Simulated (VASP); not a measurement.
# Cu2O3 (Cc) in VASP: single point with PBEsol

Aim: the single point of Cu2O3 with PBEsol.

All numbers are computed with VASP 6.6.1; they aren't measurements. Logs are shortened: lines on timing, memory, paths and dates and some standing lists are left out, and cuts for length are marked.

## Step 1: The cell of the first run

The typed cell holds 10 atoms: a = 6.187 Å, b = 6.187 Å, c = 5.082 Å, α = 95.36°, β = 95.36°, γ = 147.85°.

## Step 2: Single point, PBEsol

INCAR

```
PREC = Accurate ; ENCUT = 600
EDIFF = 1E-6 ; ISMEAR = -1
SIGMA = 0.03 ; LREAL = F
LASPH = T ; NELM = 120
ALGO = Normal ; ISIF = 2
LWAVE = F ; LCHARG = F
GGA = PS ; NBANDS = 51
GGA_COMPAT = F
```

KPOINTS

```
regular mesh
0
Gamma
  6 6 4
```

POSCAR

```
Cu2O3
1.0
    1.7131153138     -5.9446894921     -0.0012944935
    1.7131153138      5.9446894921     -0.0012944935
   -1.7104548212      0.0000000000      4.7849914243
Cu O
4 6
Direct
    0.3327229402      0.6771477986      0.2670726080
    0.6771477986      0.3327229402      0.7670726080
    0.3156505340      0.1600707189      0.2328981793
    0.1600707189      0.3156505340      0.7328981793
    0.9161498475      0.1661454698     -0.0000541905
    0.8130190682      0.2268630228      0.5350147216
    0.2268630228      0.8130190682      0.0350147216
    0.1661454698      0.9161498475      0.4999458095
    0.5279380708      0.4417682992      0.9649614215
    0.4417682992      0.5279380708      0.4649614215
```

Potentials or basis: VASP PAW PBE potentials, release 64 (Cu, O).

On the command line:

```bash
$ cat potpaw_PBE.64/Cu/POTCAR potpaw_PBE.64/O/POTCAR > POTCAR
$ mpirun -np 1 vasp_std > vasp.out
```

OUTCAR:

```text
PREC = Accurate
   ENCUT = 600
   EDIFF = 1E-6
   ISMEAR = -1
   LREAL = F
   LASPH = T
   NELM = 120
   ISIF = 2
   GGA = PS

 ion  position               nearest neighbor table
   1  0.333  0.677  0.267-   5 1.80  10 1.85   7 1.87   6 1.88   4 2.79
   2  0.677  0.333  0.767-   8 1.80   9 1.85   6 1.87   7 1.88   3 2.79
   3  0.316  0.160  0.233-   8 1.80   7 1.85  10 1.87   9 1.88   2 2.79
   4  0.160  0.316  0.733-   5 1.80   6 1.85   9 1.87  10 1.88   1 2.79
   5  0.916  0.166  1.000-   1 1.80   4 1.80
   6  0.813  0.227  0.535-   4 1.85   2 1.87   1 1.88
   7  0.227  0.813  0.035-   3 1.85   1 1.87   2 1.88
   8  0.166  0.916  0.500-   2 1.80   3 1.80
   9  0.528  0.442  0.965-   2 1.85   4 1.87   3 1.88
  10  0.442  0.528  0.465-   1 1.85   3 1.87   4 1.88

  Warning from LATTYP: Got some problem with cell dimensions!
  Tried to take original basis but could not verify dimensions!
  LATTYP: Found a base centered monoclinic cell.
 ALAT       =     3.4262316058
 B/A-ratio  =     3.4701037035
 C/A-ratio  =     1.4829330082
 COS(beta)  =    -0.3369818363

  Lattice vectors:

 A1 = (  -1.7131153138,   5.9446894921,   0.0012944935)
 A2 = (  -1.7131153138,  -5.9446894921,   0.0012944935)
 A3 = (   1.7157758064,   0.0000000000,   4.7824024373)

Analysis of symmetry for initial positions (statically):
=====================================================================
 Subroutine PRICEL returns:
 Original cell was already a primitive cell.

 Routine SETGRP: Setting up the symmetry group for a
 base centered monoclinic supercell.

 Subroutine GETGRP returns: Found  2 space group operations
 (whereof  1 operations were pure point group operations)
 out of a pool of  4 trial point group operations.

The static configuration has the point symmetry C_1 .
 The point group associated with its full space group is C_1h.

Analysis of symmetry for dynamics (positions and initial velocities):
=====================================================================
 Subroutine PRICEL returns:
 Original cell was already a primitive cell.

 Routine SETGRP: Setting up the symmetry group for a
 base centered monoclinic supercell.

 Subroutine GETGRP returns: Found  2 space group operations
 (whereof  1 operations were pure point group operations)
 out of a pool of  4 trial point group operations.

The dynamic configuration has the point symmetry C_1 .
 The point group associated with its full space group is C_1h.

 Subroutine INISYM returns: Found  2 space group operations
 (whereof  1 operations are pure point group operations),
 and found     1 'primitive' translations

----------------------------------------------------------------------------------------

                                     Primitive cell

  volume of cell :      97.4338

  direct lattice vectors                    reciprocal lattice vectors
     1.713115314 -5.944689492 -0.001294494     0.291944791 -0.084108682  0.104359304
     1.713115314  5.944689492 -0.001294494     0.291944791  0.084108682  0.104359304
    -1.710454821  0.000000000  4.784991424     0.000157961  0.000000000  0.209043256

  length of vectors
     6.186606413  6.186606413  5.081515387     0.321242737  0.321242737  0.209043315

  position of ions in fractional coordinates (direct lattice)
     0.332722940  0.677147799  0.267072608
     0.677147799  0.332722940  0.767072608
     0.315650534  0.160070719  0.232898179
     0.160070719  0.315650534  0.732898179
     0.916149848  0.166145470  0.999945809
     0.813019068  0.226863023  0.535014722
     0.226863023  0.813019068  0.035014722
     0.166145470  0.916149848  0.499945809
     0.527938071  0.441768299  0.964961421
     0.441768299  0.527938071  0.464961421

  ion indices of the primitive-cell ions
   primitive index   ion index
                 1           1
                 2           2
                 3           3
                 4           4
                 5           5
                 6           6
                 7           7
                 8           8
                 9           9
                10          10

----------------------------------------------------------------------------------------

 KPOINTS: regular mesh

Automatic generation of k-mesh.
 Grid dimensions read from file:
 generate k-points for:    6    6    4

 Generating k-lattice:

  Cartesian coordinates                     Fractional coordinates (reciprocal lattice)
     0.048657465 -0.014018114  0.017393217     0.166666667 -0.000000000 -0.000000000
     0.048657465  0.014018114  0.017393217    -0.000000000  0.166666667 -0.000000000
     0.000039490  0.000000000  0.052260814     0.000000000  0.000000000  0.250000000

  Length of vectors
     0.053540456  0.053540456  0.052260829

  Shift w.r.t. Gamma in fractional coordinates (k-lattice)
     0.000000000  0.000000000  0.000000000

 Subroutine IBZKPT returns following result:
 ===========================================

 Found     47 irreducible k-points:

 Following reciprocal coordinates:
            Coordinates               Weight
  0.000000  0.000000  0.000000      1.000000
  0.166667  0.000000  0.000000      4.000000
  0.333333  0.000000  0.000000      4.000000
  0.500000  0.000000  0.000000      2.000000
  0.166667  0.166667  0.000000      2.000000
  0.333333  0.166667  0.000000      4.000000
[... 16 lines left out ...]
 -0.333333  0.166667  0.250000      4.000000
 -0.166667  0.166667  0.250000      4.000000
 [... further k-points ...]
   k-points           NKPTS =     47   k-points in BZ     NKDIM =     47   number of bands    NBANDS=     51
   number of dos      NEDOS =    301   number of ions     NIONS =     10
   total plane-waves  NPLWV = 105000
   dimension x,y,z NGX =    50 NGY =   50 NGZ =   42
   dimension x,y,z NGXF=   100 NGYF=  100 NGZF=   84
   ions per type =               4   6
   NGX,Y,Z   is equivalent  to a cutoff of  13.44, 13.44, 13.74 a.u.
   NGXF,Y,Z  is equivalent  to a cutoff of  26.87, 26.87, 27.48 a.u.
 SYSTEM =  unknown system
   PREC   = accura    normal or accurate (medium, high low for compatibility)
   ISTART =      0    job   : 0-new  1-cont  2-samecut
   ICHARG =      2    charge: 1-file 2-atom 10-const
   ISPIN  =      1    spin polarized calculation?
   LNONCOLLINEAR =      F non collinear calculations
   LSORBIT =      F    spin-orbit coupling
   LASPH  =      T    aspherical Exc in radial PAW
   ENCUT  =  600.0 eV  44.10 Ry    6.64 a.u.  12.36 12.36 10.15*2*pi/ulx,y,z
   NELM   =    120;   NELMIN=  2; NELMDL= -5     # of ELM steps
   EDIFF  = 0.1E-05   stopping-criterion for ELM
   LREAL  =      F    real-space projection
   EDIFFG = 0.1E-04   stopping-criterion for IOM
   NSW    =      0    number of steps for IOM
   IBRION =     -1    ionic relax: 0-MD 1-quasi-New 2-CG
   NFREE  =      0    steps in history (QN), initial steepest desc. (CG)
   ISIF   =      2    stress and relaxation
   ISYM   =      2    0-nonsym 1-usesym 2-fastsym
   POTIM  = 0.5000    time-step for ionic-motion
   TEBEG  =    0.0;   TEEND  =   0.0 temperature during run
   PSTRESS=    0.0 pullay stress
   NELECT =      80.0000    total number of electrons
   NUPDOWN=      -1.0000    fix difference up-down
   EMIN   =  10.00;   EMAX   =-10.00  energy-range for DOS
   EFERMI =   0.00;   METHOD = LEGACY
   ISMEAR =    -1;   SIGMA  =   0.03  broadening in eV -4-tet -1-fermi 0-gaus
   EFERMI_NEDOS =   21; number of points for ismear=-14 and -15
   IALGO  =     38    algorithm
   IMIX   =      4    mixing-type and parameters
     AMIX     =   0.40;   BMIX     =  1.00
     AMIX_MAG =   1.60;   BMIX_MAG =  1.00
  volume/ion in A,a.u.               =       9.74        65.75
  Fermi-wavevector in a.u.,A,eV,Ry     =   1.532975  2.896902 31.973842  2.350011
  Thomas-Fermi vector in A             =   2.640106
   LORBIT       =      0    0 simple, 1 ext, 2 COOP (PROOUT), +10 PAW based schemes
   GGA     = PS    functional components
   LHFCALC =     F    Hartree Fock is set to
   AEXX    =    0.0000 exact exchange contribution
   IVDW    =     0    specifies the selected vdW correction
   LEPSILON=     F    determine dielectric tensor
   LRPA    =     F    only Hartree local field effects (RPA)
 non-spin polarized calculation
  energy-cutoff  :      600.00
  volume of cell :       97.43
 maximum number of plane-waves:      3272
 NGX is ok and might be reduce to    50
   NGX = 25   NGY = 25   NGZ = 21

 number of electron      80.0000015 magnetization

 Free energy of the ion-electron system (eV)
  ---------------------------------------------------
  ext. energy  EPLUGINS =         0.00000000
  ---------------------------------------------------
  free energy    TOTEN  =       -52.82472249 eV

  energy without entropy =      -52.82301756  energy(sigma->0) =      -52.82387003

 E-fermi :   4.1409     XC(G=0): -12.0228

 val. band max:        4.0143528357   @ k =  -0.3333   0.1667   0.5000
 cond. band min:       4.2187983473   @ k =   0.5000   0.3333   0.5000
 fundamental gap:      0.2044455115
 Fermi energy:         4.1409214380

 k-point     1 :       0.0000    0.0000    0.0000
  band No.  band energies     occupation
      1     -15.3467      2.00000
      2     -13.9702      2.00000
      3     -13.7518      2.00000
      4     -13.4549      2.00000
      5     -13.3848      2.00000
      6     -12.7903      2.00000
[... 43 lines left out ...]
     50      14.7486      0.00000
     51      15.2439      0.00000

 k-point     2 :       0.1667    0.0000    0.0000
  band No.  band energies     occupation
      1     -15.1779      2.00000
      2     -13.9912      2.00000
      3     -13.7304      2.00000
      4     -13.5095      2.00000
      5     -13.3201      2.00000
      6     -12.8539      2.00000
[... 43 lines left out ...]
     50      14.6458      0.00000
     51      14.8982      0.00000

 k-point     3 :       0.3333    0.0000    0.0000
  band No.  band energies     occupation
      1     -14.7470      2.00000
      2     -13.9844      2.00000
      3     -13.7680      2.00000
      4     -13.6111      2.00000
      5     -13.2324      2.00000
      6     -13.0118      2.00000
[... 1123 lines left out ...]
     50      14.4009      0.00000
     51      14.9340      0.00000

 k-point    24 :      -0.1667    0.1667    0.2500
  band No.  band energies     occupation
      1     -15.1003      2.00000
      2     -14.1757      2.00000
      3     -13.8381      2.00000
      4     -13.5170      2.00000
      5     -13.2577      2.00000
      6     -12.9148      2.00000
[... 43 lines left out ...]
     50      14.0819      0.00000
     51      15.6866      0.00000

 [... further k-points ...]
[... 5 lines left out ...]
  --------------------------------------------------------------------------------------
  -------------------------------------------------------------------------------------
  Total        0.4625264      0.7119053      0.9662741      0.0000000      0.0000000     -0.0087004
  in kB        7.6056701     11.7063953     15.8891742      0.0000000      0.0000000     -0.1430672
  external PRESSURE =      11.7337466 kB  Pullay stress =       0.0000000 kB

 VOLUME and BASIS-vectors are now :
 -----------------------------------------------------------------------------
  energy-cutoff  :      600.00
  volume of cell :       97.43
      direct lattice vectors                 reciprocal lattice vectors
     1.713115314 -5.944689492 -0.001294494     0.291944791 -0.084108682  0.104359304
     1.713115314  5.944689492 -0.001294494     0.291944791  0.084108682  0.104359304
    -1.710454821  0.000000000  4.784991424     0.000157961  0.000000000  0.209043256

 POSITION                                       TOTAL-FORCE (eV/Angst)
 -----------------------------------------------------------------------------------
      1.27321      2.04750      1.27663         0.042735      0.054003      0.058775
      0.41798     -2.04750      3.66913         0.042735     -0.054003      0.058775
      0.41660     -0.92487      1.11380         0.042159      0.052774     -0.059441
     -0.43862      0.92487      3.50630         0.042159     -0.052774     -0.059441
      0.14373     -4.45854      4.78333        -0.173373     -0.000568      0.002781
      0.86632     -3.48452      2.55869         0.045117      0.037561     -0.039380
      1.72155      3.48452      0.16620         0.045117     -0.037561     -0.039380
      0.99896      4.45854      2.39084        -0.173373      0.000568      0.002781
      0.01070     -0.51225      4.61608         0.043361      0.038392      0.037264
      0.86592      0.51225      2.22358         0.043361     -0.038392      0.037264
 -----------------------------------------------------------------------------------
    total drift:                               -0.000381      0.000000      0.000148

  FREE ENERGIE OF THE ION-ELECTRON SYSTEM (eV)
  ---------------------------------------------------
  free  energy   TOTEN  =       -52.8247224865 eV

  energy  without entropy=      -52.8230175638  energy(sigma->0) =      -52.82387003
```

Wall time 10 min (1 thread of Oxide Virtual Turin-like, shared host); peak memory 0.4 GiB.

Results:

```
Free energy            : -52.8247 eV
Pressure               : 1.2 GPa
Largest force          : 0.173 eV/Å
Band gap on the k mesh : 0.20 eV (least direct gap 0.21 eV)
```

Forces in eV/Å, atoms in the order of the input:
```
Cu   0.043  0.054  0.059
Cu   0.043 -0.054  0.059
Cu   0.042  0.053 -0.059
Cu   0.042 -0.053 -0.059
O   -0.173 -0.001  0.003
O    0.045  0.038 -0.039
O    0.045 -0.038 -0.039
O   -0.173  0.001  0.003
O    0.043  0.038  0.037
O    0.043 -0.038  0.037
```

Levels at points of the mesh, in eV from the valence-band top:
| k point | band 37 | band 38 | band 39 | band 40 | band 41 | band 42 | band 43 | band 44 |
| --- | --- | --- | --- | --- | --- | --- | --- | --- |
| (0.00, 0.00, 0.00) | -0.85 | -0.39 | -0.28 | -0.13 | 0.64 | 1.30 | 1.38 | 1.67 |
| (0.50, 0.00, 0.00) | -0.81 | -0.75 | -0.21 | -0.10 | 0.61 | 1.00 | 1.16 | 1.54 |
| (0.50, 0.50, 0.00) | -0.63 | -0.63 | -0.29 | -0.29 | 0.82 | 0.82 | 1.28 | 1.28 |
| (0.00, 0.00, 0.50) | -0.44 | -0.44 | -0.07 | -0.07 | 0.71 | 0.71 | 1.60 | 1.60 |
| (0.50, 0.00, 0.50) | -0.81 | -0.75 | -0.21 | -0.10 | 0.61 | 1.00 | 1.16 | 1.54 |
| (0.50, 0.50, 0.50) | -0.63 | -0.63 | -0.18 | -0.18 | 0.71 | 0.71 | 1.23 | 1.23 |

Caveat: the PAW data sets were made with another functional, which shifts forces and pressure a little. A k mesh can miss the band edges.
